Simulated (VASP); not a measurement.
# BN (F-43m) in VASP: a series of runs

BN is run at these levels: r2SCAN; tasks: single point.

Program: VASP 6.6.1. These are calculated values, not measurements. Logs are shortened: lines on timing, memory, paths and dates and some standing lists are left out, and cuts for length are marked.

## 1. The cell of the first run

Symmetry: F-43m, No. 216, cubic system. The conventional cell has a = 3.615 Å, b = 3.615 Å, c = 3.615 Å, α = 90.00°, β = 90.00°, γ = 90.00°. B (site symmetry -43m) has 4 N at 1.57 Å within 2.1 Å. N (site symmetry -43m) has 4 B at 1.57 Å within 2.1 Å.

## 2. Single point, r2SCAN (5.91 Å³/atom)

POSCAR reads:

```
BN
1.0
    0.0000000000      1.8076000000      1.8076000000
    1.8076000000      0.0000000000      1.8076000000
    1.8076000000      1.8076000000      0.0000000000
B N
1 1
Direct
    0.0000000000      0.0000000000      0.0000000000
    0.2500000000      0.2500000000      0.2500000000
```

INCAR.step1 reads:

```
PREC = Accurate
ENCUT = 660
ISMEAR = 0
SIGMA = 0.01
LREAL = F
LASPH = T
NELM = 120
NBANDS = 11
GGA = PE
ALGO = Normal
EDIFF = 1E-5
LWAVE = T
LCHARG = F
GGA_COMPAT = F
```

INCAR.step2 reads:

```
PREC = Accurate
ENCUT = 660
EDIFF = 1E-6
ISMEAR = 0
SIGMA = 0.01
LREAL = F
LASPH = T
NELM = 120
ALGO = Normal
ISIF = 2
LWAVE = F
LCHARG = T
METAGGA = R2SCAN
LMIXTAU = T
LELF = T
LVHAR = T
NBANDS = 11
ISTART = 1
GGA_COMPAT = F
```

KPOINTS reads:

```
regular mesh
0
Gamma
  10 10 10
```

Potentials or basis: VASP PAW PBE potentials, release 64 (B, N).

Run with:

```console
$ cat potpaw_PBE.64/B/POTCAR potpaw_PBE.64/N/POTCAR > POTCAR
$ cp INCAR.step1 INCAR
$ mpirun -np 1 vasp_std > vasp.out
$ cp INCAR.step2 INCAR
$ mpirun -np 1 vasp_std > vasp.out
```

OUTCAR:

```text
PREC = Accurate
   ENCUT = 660
   EDIFF = 1E-6
   ISMEAR = 0
   LREAL = F
   LASPH = T
   NELM = 120
   ISIF = 2
   METAGGA = R2SCAN
   ISTART = 1

 ion  position               nearest neighbor table
   1  0.000  0.000  0.000-   2 1.57   2 1.57   2 1.57   2 1.57
   2  0.250  0.250  0.250-   1 1.57   1 1.57   1 1.57   1 1.57

  LATTYP: Found a face centered cubic cell.
 ALAT       =     3.6152000000

  Lattice vectors:

 A1 = (   0.0000000000,   1.8076000000,   1.8076000000)
 A2 = (   1.8076000000,   0.0000000000,   1.8076000000)
 A3 = (   1.8076000000,   1.8076000000,   0.0000000000)

Analysis of symmetry for initial positions (statically):
=====================================================================
 Subroutine PRICEL returns:
 Original cell was already a primitive cell.

 Routine SETGRP: Setting up the symmetry group for a
 face centered cubic supercell.

 Subroutine GETGRP returns: Found 24 space group operations
 (whereof 24 operations were pure point group operations)
 out of a pool of 48 trial point group operations.

The static configuration has the point symmetry T_d .

Analysis of symmetry for dynamics (positions and initial velocities):
=====================================================================
 Subroutine PRICEL returns:
 Original cell was already a primitive cell.

 Routine SETGRP: Setting up the symmetry group for a
 face centered cubic supercell.

 Subroutine GETGRP returns: Found 24 space group operations
 (whereof 24 operations were pure point group operations)
 out of a pool of 48 trial point group operations.

The dynamic configuration has the point symmetry T_d .

 Subroutine INISYM returns: Found 24 space group operations
 (whereof 24 operations are pure point group operations),
 and found     1 'primitive' translations

----------------------------------------------------------------------------------------

                                     Primitive cell

  volume of cell :      11.8124

  direct lattice vectors                    reciprocal lattice vectors
     0.000000000  1.807600000  1.807600000    -0.276609869  0.276609869  0.276609869
     1.807600000  0.000000000  1.807600000     0.276609869 -0.276609869  0.276609869
     1.807600000  1.807600000  0.000000000     0.276609869  0.276609869 -0.276609869

  length of vectors
     2.556332435  2.556332435  2.556332435     0.479102348  0.479102348  0.479102348

  position of ions in fractional coordinates (direct lattice)
     0.000000000  0.000000000  0.000000000
     0.250000000  0.250000000  0.250000000

[... 86 lines left out ...]
   PSTRESS=    0.0 pullay stress
   NELECT =       8.0000    total number of electrons
   NUPDOWN=      -1.0000    fix difference up-down
   EMIN   =  10.00;   EMAX   =-10.00  energy-range for DOS
   EFERMI =   0.00;   METHOD = LEGACY
   ISMEAR =     0;   SIGMA  =   0.01  broadening in eV -4-tet -1-fermi 0-gaus
   EFERMI_NEDOS =   21; number of points for ismear=-14 and -15
   IALGO  =     38    algorithm
   IMIX   =      4    mixing-type and parameters
     AMIX     =   0.40;   BMIX     =  1.00
     AMIX_MAG =   1.60;   BMIX_MAG =  1.00
  volume/ion in A,a.u.               =       5.91        39.86
  Fermi-wavevector in a.u.,A,eV,Ry     =   1.437670  2.716802 28.121808  2.066895
  Thomas-Fermi vector in A             =   2.556722
   LORBIT       =      0    0 simple, 1 ext, 2 COOP (PROOUT), +10 PAW based schemes
   METAGGA = R2SCAN    functional components
   LHFCALC =     F    Hartree Fock is set to
   AEXX    =    0.0000 exact exchange contribution
   IVDW    =     0    specifies the selected vdW correction
   LEPSILON=     F    determine dielectric tensor
   LRPA    =     F    only Hartree local field effects (RPA)
 non-spin polarized calculation
 Gauss-broadening in eV      SIGMA  =   0.01
  energy-cutoff  :      660.00
  volume of cell :       11.81
 maximum number of plane-waves:       469
 NGX is ok and might be reduce to    24

 number of electron       8.0000000 magnetization

 Free energy of the ion-electron system (eV)
  ---------------------------------------------------
  ext. energy  EPLUGINS =         0.00000000
  ---------------------------------------------------
  free energy    TOTEN  =       -19.17494002 eV

  energy without entropy =      -19.17494002  energy(sigma->0) =      -19.17494002

 E-fermi :   7.3968     XC(G=0): -13.6451

 val. band max:        7.2395415020   @ k =   0.0000   0.0000   0.0000
 cond. band min:      12.2159858319   @ k =   0.5000   0.5000   0.0000
 fundamental gap:      4.9764443299
 Fermi energy:         7.3968350628

 k-point     1 :       0.0000    0.0000    0.0000
  band No.  band energies     occupation
      1     -14.0493      2.00000
      2       7.2395      2.00000
      3       7.2395      2.00000
      4       7.2395      2.00000
      5      16.7650      0.00000
      6      16.7650      0.00000
      7      16.7650      0.00000
      8      18.3003      0.00000
      9      33.3697      0.00000
     10      35.9791      0.00000
     11      35.9791      0.00000
[... 309 lines left out ...]
 k-point    24 :       0.4000    0.3000    0.0000
  band No.  band energies     occupation
      1     -10.1646      2.00000
      2       0.1198      2.00000
      3       2.5559      2.00000
      4       3.0100      2.00000
      5      13.9186      0.00000
      6      18.5369      0.00000
      7      23.8245      0.00000
      8      23.9456      0.00000
      9      28.2411      0.00000
     10      35.9059      0.00000
     11      40.4135      0.00000

 [... further k-points ...]

------------------------ aborting loop because EDIFF is reached ----------------------------------------

  FORCE on cell =-STRESS in cart. coord.  units (eV):
  Direction    XX          YY          ZZ          XY          YZ          ZX
  --------------------------------------------------------------------------------------
  -------------------------------------------------------------------------------------
  Total       -0.0440234     -0.0440234     -0.0440234      0.0000000      0.0000000      0.0000000
  in kB       -5.9711371     -5.9711371     -5.9711371      0.0000000      0.0000000      0.0000000
  external PRESSURE =      -5.9711371 kB  Pullay stress =       0.0000000 kB

 VOLUME and BASIS-vectors are now :
 -----------------------------------------------------------------------------
  energy-cutoff  :      660.00
  volume of cell :       11.81
      direct lattice vectors                 reciprocal lattice vectors
     0.000000000  1.807600000  1.807600000    -0.276609869  0.276609869  0.276609869
     1.807600000  0.000000000  1.807600000     0.276609869 -0.276609869  0.276609869
     1.807600000  1.807600000  0.000000000     0.276609869  0.276609869 -0.276609869

 POSITION                                       TOTAL-FORCE (eV/Angst)
 -----------------------------------------------------------------------------------
      0.00000      0.00000      0.00000        -0.000000     -0.000000     -0.000000
      0.90380      0.90380      0.90380         0.000000      0.000000      0.000000
 -----------------------------------------------------------------------------------
    total drift:                                0.000000      0.000000      0.000000

  FREE ENERGIE OF THE ION-ELECTRON SYSTEM (eV)
  ---------------------------------------------------
  free  energy   TOTEN  =       -19.1749400191 eV

  energy  without entropy=      -19.1749400191  energy(sigma->0) =      -19.17494002
```

OUTCAR.step1:

```text
PREC = Accurate
   ENCUT = 660
   ISMEAR = 0
   LREAL = F
   LASPH = T
[... 557 lines left out ...]
 -----------------------------------------------------------------------------------
      0.00000      0.00000      0.00000        -0.000000     -0.000000     -0.000000
      0.90380      0.90380      0.90380         0.000000      0.000000      0.000000
 -----------------------------------------------------------------------------------
    total drift:                                0.000000      0.000000      0.000000

  FREE ENERGIE OF THE ION-ELECTRON SYSTEM (eV)
  ---------------------------------------------------
  free  energy   TOTEN  =       -17.4560968104 eV

  energy  without entropy=      -17.4560968104  energy(sigma->0) =      -17.45609681
```

OSZICAR.step1:

```text
N       E                     dE             d eps       ncg     rms          rms(c)
DAV:   1     0.194124387821E+02    0.19412E+02   -0.55190E+03  1058   0.858E+02
DAV:   2    -0.176801399340E+02   -0.37093E+02   -0.35112E+02  1195   0.211E+02
DAV:   3    -0.184219582685E+02   -0.74182E+00   -0.74062E+00  1258   0.244E+01
DAV:   4    -0.184230219018E+02   -0.10636E-02   -0.10636E-02  1120   0.103E+00
DAV:   5    -0.184230230037E+02   -0.11019E-05   -0.11018E-05  1226   0.329E-02    0.667E+00
DAV:   6    -0.175420970380E+02    0.88093E+00   -0.29562E+00  1279   0.109E+01    0.323E+00
DAV:   7    -0.174701379291E+02    0.71959E-01   -0.96443E-02  1160   0.265E+00    0.190E+00
DAV:   8    -0.174558057657E+02    0.14332E-01   -0.36090E-02  1159   0.141E+00    0.194E-01
DAV:   9    -0.174560052588E+02   -0.19949E-03   -0.83892E-04  1118   0.259E-01    0.826E-02
DAV:  10    -0.174560918927E+02   -0.86634E-04   -0.11852E-04  1117   0.102E-01    0.156E-02
DAV:  11    -0.174560968104E+02   -0.49177E-05   -0.75375E-06  1103   0.239E-02
   1 F= -.17456097E+02 E0= -.17456097E+02  d E =-.501896-169
```

It took 33 s on 1 thread of Intel Xeon 8481C, shared host; peak memory 0.14 GiB.

What came out:

| Property | Result |
| --- | --- |
| Free energy | -19.1749 eV |
| Pressure | -0.6 GPa |
| Band gap on the k mesh | 4.98 eV (least direct gap 9.53 eV) |

Levels at points of the mesh, in eV from the valence-band top:
| k point | band 2 | band 3 | band 4 | band 5 | band 6 | band 7 |
| --- | --- | --- | --- | --- | --- | --- |
| (0.00, 0.00, 0.00) | 0.00 | 0.00 | 0.00 | 9.53 | 9.53 | 9.53 |
| (0.50, 0.00, 0.00) | -11.08 | -2.01 | -2.01 | 10.78 | 11.47 | 11.47 |
| (0.50, 0.50, 0.00) | -9.32 | -5.10 | -5.10 | 4.98 | 9.81 | 19.25 |

Caveat: the PAW data sets were made with another functional, which shifts forces and pressure a little. A k mesh can miss the band edges.

## 3. Single point, r2SCAN (5.67 Å³/atom)

This run uses another cell than the first one, of 5.67 Å³/atom.

POSCAR reads:

```
BN
1.0
    0.0000000000      1.7831699782      1.7831699782
    1.7831699782      0.0000000000      1.7831699782
    1.7831699782      1.7831699782      0.0000000000
B N
1 1
Direct
    0.0000000000      0.0000000000      0.0000000000
    0.2500000000      0.2500000000      0.2500000000
```

INCAR.step1 reads:

```
SYSTEM = BN
PREC = Accurate ; ENCUT = 660
ISMEAR = 0 ; SIGMA = 0.01
LREAL = .False. ; LASPH = .True.
NELM = 120 ; NBANDS = 11
GGA = PE ; ALGO = Normal
EDIFF = 1E-5 ; LWAVE = .True.
LCHARG = .False. ; GGA_COMPAT = .False.
```

INCAR.step2 reads:

```
SYSTEM = BN
PREC = Accurate ; ENCUT = 660
EDIFF = 1E-6 ; ISMEAR = 0
SIGMA = 0.01 ; LREAL = .False.
LASPH = .True. ; NELM = 120
ALGO = Normal ; ISIF = 2
LWAVE = .False. ; LCHARG = .False.
METAGGA = R2SCAN ; LMIXTAU = .True.
NBANDS = 11 ; ISTART = 1
GGA_COMPAT = .False.
```

KPOINTS reads:

```
Automatic mesh
0
Gamma
  10 10 10
  0 0 0
```

Potentials or basis: VASP PAW PBE potentials, release 64 (B, N).

Run with:

```console
$ cat potpaw_PBE.64/B/POTCAR potpaw_PBE.64/N/POTCAR > POTCAR
$ cp INCAR.step1 INCAR
$ mpirun -np 1 vasp_std > vasp.out
$ cp INCAR.step2 INCAR
$ mpirun -np 1 vasp_std > vasp.out
```

It took 31 s on 1 thread of Intel Xeon (Emerald Rapids), shared host; peak memory 0.14 GiB.

The run converged. Its results:

* Free energy: -19.1516 eV
* Pressure: 16.5 GPa
* Band gap on the k mesh: 5.03 eV (least direct gap 9.73 eV)

Levels at points of the mesh, in eV from the valence-band top:
```tsv
k point	band 1	band 2	band 3	band 4	band 5	band 6	band 7	band 8
(0.00, 0.00, 0.00)	-21.77	0.00	0.00	0.00	9.73	9.73	9.73	11.77
(0.50, 0.00, 0.00)	-17.28	-11.47	-2.10	-2.10	11.35	11.70	11.70	16.85
(0.50, 0.50, 0.00)	-15.80	-9.60	-5.31	-5.31	5.03	10.05	19.92	19.92
```

Caveat: the cell stands under pressure; the PAW data sets were made with another functional, which shifts forces and pressure a little.
